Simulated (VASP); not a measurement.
# Ho2O (P6_3/mmc) in VASP: notebook

Ho2O is run at these levels: PBE; tasks: single point, relaxation of cell and atoms.

All numbers are computed with VASP 6.6.1; they aren't measurements. Logs are shortened: lines on timing, memory, paths and dates and some standing lists are left out, and cuts for length are marked.

## Step 1: The cell of the first run

Symmetry: P6_3/mmc, No. 194, hexagonal system. Conventional cell: a = 3.750 Å, b = 3.750 Å, c = 11.045 Å, α = 90.00°, β = 90.00°, γ = 120.00°. Ho (site symmetry -6m2) has 3 O at 2.16 Å within 2.9 Å. Within 3.6 Å of Ho (site symmetry -3m) lie 2 O at 2.76 Å and 6 Ho at 3.51 Å. Within 2.9 Å of O (site symmetry -6m2) lie 5 Ho at 2.16 to 2.76 Å.

The cell was generated, and may not be a known phase.

## Step 2: Single point, PBE

The input, INCAR:

```
SYSTEM = Ho2O
ALGO = Normal
EDIFF = 1E-6
ENCUT = 600
GGA = PE
GGA_COMPAT = .FALSE.
ISIF = 2
ISMEAR = 0
LASPH = .TRUE.
LCHARG = .FALSE.
LMAXMIX = 6
LREAL = .FALSE.
LWAVE = .FALSE.
NBANDS = 33
NELM = 200
PREC = Accurate
SIGMA = 0.1
```

The input, KPOINTS:

```
k-points
0
G
  6 6 2
  0 0 0
```

The input, POSCAR:

```
Ho2O
1.0
    3.7496613507      0.0000000000      0.0000000000
   -1.8748306754      3.2473019853      0.0000000000
    0.0000000000      0.0000000000     11.0454435727
Ho O
4 2
Direct
    0.6666666667      0.3333333333      0.2500000000
    0.3333333333      0.6666666667      0.7500000000
    0.0000000000      0.0000000000      0.0000000000
    0.0000000000      0.0000000000      0.5000000000
    0.0000000000      0.0000000000      0.2500000000
    0.0000000000      0.0000000000      0.7500000000
```

Potentials or basis: VASP PAW PBE potentials, release 64 (Ho_3, O), 4f in core.

On the command line:

```
> cat potpaw_PBE.64/Ho_3/POTCAR potpaw_PBE.64/O/POTCAR > POTCAR
> mpirun -np 1 vasp_std > vasp.out
```

OUTCAR:

```text
SYSTEM = Ho2O
   EDIFF = 1E-6
   ENCUT = 600
   GGA = PE
   ISIF = 2
   ISMEAR = 0
   LASPH = .TRUE.
   LREAL = .FALSE.
   NELM = 200
   PREC = Accurate

 ion  position               nearest neighbor table
   1  0.667  0.333  0.250-   5 2.16   5 2.16   5 2.16   3 3.51   4 3.51   4 3.51   3 3.51   4 3.51
                             3 3.51
   2  0.333  0.667  0.750-   6 2.16   6 2.16   6 2.16   3 3.51   4 3.51   4 3.51   3 3.51   4 3.51
                             3 3.51
   3  0.000  0.000  0.000-   5 2.76   6 2.76   1 3.51   2 3.51   1 3.51   2 3.51   1 3.51   2 3.51

   4  0.000  0.000  0.500-   5 2.76   6 2.76   1 3.51   2 3.51   1 3.51   2 3.51   1 3.51   2 3.51

   5  0.000  0.000  0.250-   1 2.16   1 2.16   1 2.16   4 2.76   3 2.76
   6  0.000  0.000  0.750-   2 2.16   2 2.16   2 2.16   4 2.76   3 2.76

  LATTYP: Found a hexagonal cell.
 ALAT       =     3.7496613507
 C/A-ratio  =     2.9457176368

  Lattice vectors:

 A1 = (   3.7496613507,   0.0000000000,   0.0000000000)
 A2 = (  -1.8748306754,   3.2473019853,   0.0000000000)
 A3 = (   0.0000000000,   0.0000000000,  11.0454435727)

Analysis of symmetry for initial positions (statically):
=====================================================================
 Subroutine PRICEL returns:
 Original cell was already a primitive cell.

 Routine SETGRP: Setting up the symmetry group for a
 hexagonal supercell.

 Subroutine GETGRP returns: Found 24 space group operations
 (whereof 12 operations were pure point group operations)
 out of a pool of 24 trial point group operations.

The static configuration has the point symmetry D_3d.
 The point group associated with its full space group is D_6h.

Analysis of symmetry for dynamics (positions and initial velocities):
=====================================================================
 Subroutine PRICEL returns:
 Original cell was already a primitive cell.

 Routine SETGRP: Setting up the symmetry group for a
 hexagonal supercell.

 Subroutine GETGRP returns: Found 24 space group operations
 (whereof 12 operations were pure point group operations)
 out of a pool of 24 trial point group operations.

The dynamic configuration has the point symmetry D_3d.
 The point group associated with its full space group is D_6h.

 Subroutine INISYM returns: Found 24 space group operations
 (whereof 12 operations are pure point group operations),
 and found     1 'primitive' translations

----------------------------------------------------------------------------------------

                                     Primitive cell

  volume of cell :     134.4924

  direct lattice vectors                    reciprocal lattice vectors
     3.749661351  0.000000000  0.000000000     0.266690751  0.153973977  0.000000000
    -1.874830675  3.247301985  0.000000000     0.000000000  0.307947953  0.000000000
     0.000000000  0.000000000 11.045443573     0.000000000  0.000000000  0.090535069

  length of vectors
     3.749661351  3.749661351 11.045443573     0.307947953  0.307947953  0.090535069

  position of ions in fractional coordinates (direct lattice)
     0.666666667  0.333333333  0.250000000
     0.333333333  0.666666667  0.750000000
     0.000000000  0.000000000  0.000000000
     0.000000000  0.000000000  0.500000000
     0.000000000  0.000000000  0.250000000
     0.000000000  0.000000000  0.750000000

  ion indices of the primitive-cell ions
   primitive index   ion index
                 1           1
                 2           2
                 3           3
                 4           4
                 5           5
                 6           6

----------------------------------------------------------------------------------------

 KPOINTS: k-points

Automatic generation of k-mesh.
 Grid dimensions read from file:
 generate k-points for:    6    6    2

 Generating k-lattice:

  Cartesian coordinates                     Fractional coordinates (reciprocal lattice)
     0.044448458  0.025662329  0.000000000     0.166666667 -0.000000000  0.000000000
     0.000000000  0.051324659  0.000000000     0.000000000  0.166666667  0.000000000
     0.000000000  0.000000000  0.045267535     0.000000000  0.000000000  0.500000000

  Length of vectors
     0.051324659  0.051324659  0.045267535

  Shift w.r.t. Gamma in fractional coordinates (k-lattice)
     0.000000000  0.000000000  0.000000000

 Subroutine IBZKPT returns following result:
 ===========================================

 Found     14 irreducible k-points:

 Following reciprocal coordinates:
            Coordinates               Weight
  0.000000  0.000000  0.000000      1.000000
  0.166667  0.000000  0.000000      6.000000
  0.333333 -0.000000  0.000000      6.000000
  0.500000  0.000000  0.000000      3.000000
  0.166667  0.166667  0.000000      6.000000
  0.333333  0.166667  0.000000     12.000000
  0.333333  0.333333  0.000000      2.000000
  0.000000  0.000000  0.500000      1.000000
  0.166667  0.000000  0.500000      6.000000
  0.333333 -0.000000  0.500000      6.000000
  0.500000  0.000000  0.500000      3.000000
  0.166667  0.166667  0.500000      6.000000
  0.333333  0.166667  0.500000     12.000000
  0.333333  0.333333  0.500000      2.000000
   k-points           NKPTS =     14   k-points in BZ     NKDIM =     14   number of bands    NBANDS=     33
   number of dos      NEDOS =    301   number of ions     NIONS =      6
   total plane-waves  NPLWV =  81000
   dimension x,y,z NGX =    30 NGY =   30 NGZ =   90
   dimension x,y,z NGXF=    60 NGYF=   60 NGZF=  180
   ions per type =               4   2
   NGX,Y,Z   is equivalent  to a cutoff of  13.30, 13.30, 13.55 a.u.
   NGXF,Y,Z  is equivalent  to a cutoff of  26.60, 26.60, 27.09 a.u.
 SYSTEM =  Ho2O
   PREC   = accura    normal or accurate (medium, high low for compatibility)
   ISTART =      0    job   : 0-new  1-cont  2-samecut
   ICHARG =      2    charge: 1-file 2-atom 10-const
   ISPIN  =      1    spin polarized calculation?
   LNONCOLLINEAR =      F non collinear calculations
   LSORBIT =      F    spin-orbit coupling
   LASPH  =      T    aspherical Exc in radial PAW
   ENCUT  =  600.0 eV  44.10 Ry    6.64 a.u.   7.49  7.49 22.06*2*pi/ulx,y,z
   NELM   =    200;   NELMIN=  2; NELMDL= -5     # of ELM steps
   EDIFF  = 0.1E-05   stopping-criterion for ELM
   LREAL  =      F    real-space projection
[... 7 lines left out ...]
   TEBEG  =    0.0;   TEEND  =   0.0 temperature during run
   PSTRESS=    0.0 pullay stress
   NELECT =      48.0000    total number of electrons
   NUPDOWN=      -1.0000    fix difference up-down
   EMIN   =  10.00;   EMAX   =-10.00  energy-range for DOS
   EFERMI =   0.00;   METHOD = LEGACY
   ISMEAR =     0;   SIGMA  =   0.10  broadening in eV -4-tet -1-fermi 0-gaus
   EFERMI_NEDOS =   21; number of points for ismear=-14 and -15
   IALGO  =     38    algorithm
   IMIX   =      4    mixing-type and parameters
     AMIX     =   0.40;   BMIX     =  1.00
     AMIX_MAG =   1.60;   BMIX_MAG =  1.00
  volume/ion in A,a.u.               =      22.42       151.27
  Fermi-wavevector in a.u.,A,eV,Ry     =   1.161242  2.194429 18.347215  1.348482
  Thomas-Fermi vector in A             =   2.297816
   LORBIT       =      0    0 simple, 1 ext, 2 COOP (PROOUT), +10 PAW based schemes
   GGA     = PE    functional components
   LHFCALC =     F    Hartree Fock is set to
   AEXX    =    0.0000 exact exchange contribution
   IVDW    =     0    specifies the selected vdW correction
   LEPSILON=     F    determine dielectric tensor
   LRPA    =     F    only Hartree local field effects (RPA)
 non-spin polarized calculation
 Gauss-broadening in eV      SIGMA  =   0.10
  energy-cutoff  :      600.00
  volume of cell :      134.49
 maximum number of plane-waves:      4510
 NGX is ok and might be reduce to    30
   NGX = 15   NGY = 15   NGZ = 45

 number of electron      48.0000000 magnetization

 Free energy of the ion-electron system (eV)
  ---------------------------------------------------
  ext. energy  EPLUGINS =         0.00000000
  ---------------------------------------------------
  free energy    TOTEN  =       -39.00595326 eV

  energy without entropy =      -38.97028533  energy(sigma->0) =      -38.98811929

 E-fermi :   3.5086     XC(G=0): -10.0646

 val. band max:        3.4960906136   @ k =   0.3333   0.1667   0.5000
 cond. band min:       3.5979656746   @ k =   0.3333  -0.0000   0.0000
 fundamental gap:      0.1018750610
 Fermi energy:         3.5085609328

 k-point     1 :       0.0000    0.0000    0.0000
  band No.  band energies     occupation
      1     -21.0603      2.00000
      2     -20.9827      2.00000
      3     -20.6522      2.00000
      4     -20.6522      2.00000
      5     -20.6451      2.00000
      6     -20.6451      2.00000
[... 25 lines left out ...]
     32       6.4313      0.00000
     33       6.4477      0.00000

 k-point     2 :       0.1667    0.0000    0.0000
  band No.  band energies     occupation
      1     -21.0291      2.00000
      2     -21.0250      2.00000
      3     -20.7280      2.00000
      4     -20.7210      2.00000
      5     -20.6706      2.00000
      6     -20.6608      2.00000
[... 25 lines left out ...]
     32       6.8481      0.00000
     33       7.0113      0.00000

 k-point     3 :       0.3333   -0.0000    0.0000
  band No.  band energies     occupation
      1     -21.2148      2.00000
      2     -20.9657      2.00000
      3     -20.9313      2.00000
      4     -20.8723      2.00000
      5     -20.8382      2.00000
      6     -20.7075      2.00000
[... 25 lines left out ...]
     32       6.8003      0.00000
     33       7.3994      0.00000

 k-point     4 :       0.5000    0.0000    0.0000
  band No.  band energies     occupation
      1     -21.3546      2.00000
      2     -21.1313      2.00000
      3     -20.9596      2.00000
      4     -20.9113      2.00000
      5     -20.9051      2.00000
      6     -20.7259      2.00000
[... 313 lines left out ...]
     32       6.7712      0.00000
     33       7.3426      0.00000

 k-point    13 :       0.3333    0.1667    0.5000
  band No.  band energies     occupation
      1     -21.2365      2.00000
      2     -21.2365      2.00000
      3     -20.8960      2.00000
      4     -20.8960      2.00000
      5     -20.7693      2.00000
      6     -20.7693      2.00000
[... 25 lines left out ...]
     32       6.8478      0.00000
     33       7.1693      0.00000

 k-point    14 :       0.3333    0.3333    0.5000
  band No.  band energies     occupation
      1     -21.2692      2.00000
      2     -21.2692      2.00000
      3     -20.8665      2.00000
      4     -20.8665      2.00000
      5     -20.8265      2.00000
      6     -20.8265      2.00000
[... 25 lines left out ...]
     32       6.4890      0.00000
     33       7.3179      0.00000

------------------------ aborting loop because EDIFF is reached ----------------------------------------

  FORCE on cell =-STRESS in cart. coord.  units (eV):
  Direction    XX          YY          ZZ          XY          YZ          ZX
  --------------------------------------------------------------------------------------
  -------------------------------------------------------------------------------------
  Total        1.1921920      1.1921920      0.0400860     -0.0000000     -0.0000000      0.0000000
  in kB       14.2023071     14.2023071      0.4775346     -0.0000000     -0.0000000      0.0000000
  external PRESSURE =       9.6273829 kB  Pullay stress =       0.0000000 kB

 VOLUME and BASIS-vectors are now :
 -----------------------------------------------------------------------------
  energy-cutoff  :      600.00
  volume of cell :      134.49
      direct lattice vectors                 reciprocal lattice vectors
     3.749661351  0.000000000  0.000000000     0.266690751  0.153973977  0.000000000
    -1.874830675  3.247301985  0.000000000     0.000000000  0.307947953  0.000000000
     0.000000000  0.000000000 11.045443573     0.000000000  0.000000000  0.090535069

 POSITION                                       TOTAL-FORCE (eV/Angst)
 -----------------------------------------------------------------------------------
      1.87483      1.08243      2.76136        -0.000000      0.000000      0.000000
     -0.00000      2.16487      8.28408         0.000000     -0.000000     -0.000000
      0.00000      0.00000      0.00000        -0.000000      0.000000      0.000000
      0.00000      0.00000      5.52272        -0.000000      0.000000      0.000000
      0.00000      0.00000      2.76136        -0.000000     -0.000000      0.000000
      0.00000      0.00000      8.28408         0.000000      0.000000     -0.000000
 -----------------------------------------------------------------------------------
    total drift:                                0.000000     -0.000000      0.000000

  FREE ENERGIE OF THE ION-ELECTRON SYSTEM (eV)
  ---------------------------------------------------
  free  energy   TOTEN  =       -39.0059532626 eV

  energy  without entropy=      -38.9702853257  energy(sigma->0) =      -38.98811929
```

It took 2.2 min on 1 thread of Intel Xeon 6975P-C (Granite Rapids), shared host; peak memory 0.29 GiB.

What came out:

| Item | Value |
| --- | --- |
| Free energy | -39.0060 eV |
| Pressure | 1.0 GPa |
| Band gap on the k mesh | zero (bands 24 and 25 overlap by 1.45 eV) |

Stress tensor (GPa, compression positive):
```
1.42 0.00 0.00
0.00 1.42 0.00
0.00 0.00 0.05
```

Levels at points of the mesh, in eV from the Fermi level:
```tsv
k point	band 21	band 22	band 23	band 24	band 25	band 26	band 27	band 28
(0.00, 0.00, 0.00)	-4.25	-2.85	-0.82	1.19	1.37	1.37	1.96	1.96
(0.50, 0.00, 0.00)	-1.66	-1.04	-0.51	-0.28	-0.24	0.46	1.09	1.97
(0.00, 0.00, 0.50)	-3.56	-3.56	0.23	0.23	1.63	1.63	1.63	1.63
(0.50, 0.00, 0.50)	-1.33	-1.33	-0.60	-0.60	0.29	0.29	1.54	1.54
```

Caveat: spin-orbit coupling is left out, which moves the levels of the heavy elements; the 4f electrons are frozen in the core, so they carry no moment and show no levels; the run has no spin polarisation.

## Step 3: Relaxation of cell and atoms, PBE

This run uses another cell than the first one, of 17.64 Å³/atom.

The input, INCAR:

```
SYSTEM = Ho2O
PREC     = Accurate       ! precision mode
ENCUT    = 600            ! plane-wave cutoff, eV
EDIFF    = 1E-7           ! SCF threshold, eV
ISMEAR   = 0              ! smearing method
SIGMA    = 0.2            ! smearing width, eV
LREAL    = .FALSE.        ! projectors in reciprocal space
LASPH    = .TRUE.         ! aspherical terms in the spheres
NELM     = 200            ! most SCF steps
ALGO     = Normal         ! electronic algorithm
ISIF     = 3              ! what is computed and relaxed
LWAVE    = .FALSE.        ! write WAVECAR
LCHARG   = .FALSE.        ! write CHGCAR
GGA      = PE             ! functional
IBRION   = 2              ! ionic algorithm
NSW      = 36             ! ionic steps
EDIFFG   = -0.08          ! ionic threshold
GGA_COMPAT= .FALSE.      
NELMIN   = 4            
LMAXMIX  = 6              ! l up to which the mixer works
```

The input, KPOINTS:

```
regular mesh
0
G
  4 4 3
  0 0 0
```

The input, POSCAR:

```
Ho2O
1.0
    4.5830646800      0.0000000000      0.0000000000
   -2.2915323400      3.9690504400      0.0000000000
    0.0000000000      0.0000000000      5.8181120800
Ho O
4 2
Direct
    0.3333333300      0.6666666700      0.2500000000
    0.6666666700      0.3333333300      0.7500000000
    0.0000000000      0.0000000000      0.5000000000
    0.0000000000      0.0000000000      0.0000000000
    0.6666666700      0.3333333300      0.2500000000
    0.3333333300      0.6666666700      0.7500000000
```

Potentials or basis: VASP PAW PBE potentials, release 64 (Ho_3, O), 4f in core.

On the command line:

```
> cat potpaw_PBE.64/Ho_3/POTCAR potpaw_PBE.64/O/POTCAR > POTCAR
> mpirun -np 1 vasp_std > vasp.out
```

Wall time 20 min (1 thread of Intel Xeon 6975P-C (Granite Rapids), shared host); peak memory 0.28 GiB.

The run converged. Its results:

```yaml
Free_energy: -30.0115 eV
Relaxed_volume: 21.48 Å³/atom
Relaxed_cell: a = 5.500 Å, b = 5.500 Å, c = 4.920 Å, α = 90.00°, β = 90.00°, γ = 120.00°
Space_group_after_relaxing_to_0.1_Å: P6_3/mmc (No. 194)
Pressure_after_relaxing: -0.1 GPa
Band_gap_on_the_k_mesh: zero (bands 24 and 25 overlap by 0.47 eV)
```

Stress tensor (GPa, compression positive):
```
-0.05  0.00  0.00
 0.00 -0.05  0.00
 0.00  0.00 -0.25
```

Final structure:
```xyz
6
Lattice="5.4996 0.0000 0.0000 -2.7498 4.7628 0.0000 0.0000 0.0000 4.9196" Properties=species:S:1:pos:R:3 pbc="T T T"
Ho    0.0000    3.1752    1.2299
Ho    2.7498    1.5876    3.6897
Ho    0.0000    0.0000    2.4598
Ho    0.0000    0.0000    0.0000
O     2.7498    1.5876    1.2299
O     0.0000    3.1752    3.6897
```

Levels at points of the mesh, in eV from the Fermi level:
| k point | band 21 | band 22 | band 23 | band 24 | band 25 | band 26 | band 27 | band 28 |
| --- | --- | --- | --- | --- | --- | --- | --- | --- |
| (0.00, 0.00, 0.00) | -3.15 | -1.41 | -1.41 | -0.66 | 0.20 | 0.20 | 1.39 | 1.64 |
| (0.50, 0.00, 0.00) | -1.88 | -1.36 | -1.16 | -0.61 | -0.06 | 0.03 | 0.13 | 0.72 |

Caveat: the k points lie up to 0.43 Å⁻¹ apart in the final cell; the volume moved by over 15 % at a fixed basis, so the end points are rough; spin-orbit coupling is left out, which moves the levels of the heavy elements; the 4f electrons are frozen in the core, so they carry no moment and show no levels; the run has no spin polarisation. With open d or f shells a metallic result of PBE can be an artefact of self-interaction; +U or a hybrid may open a gap.

The gap in the log of VASP goes by the Fermi energy; the results here count the filled bands.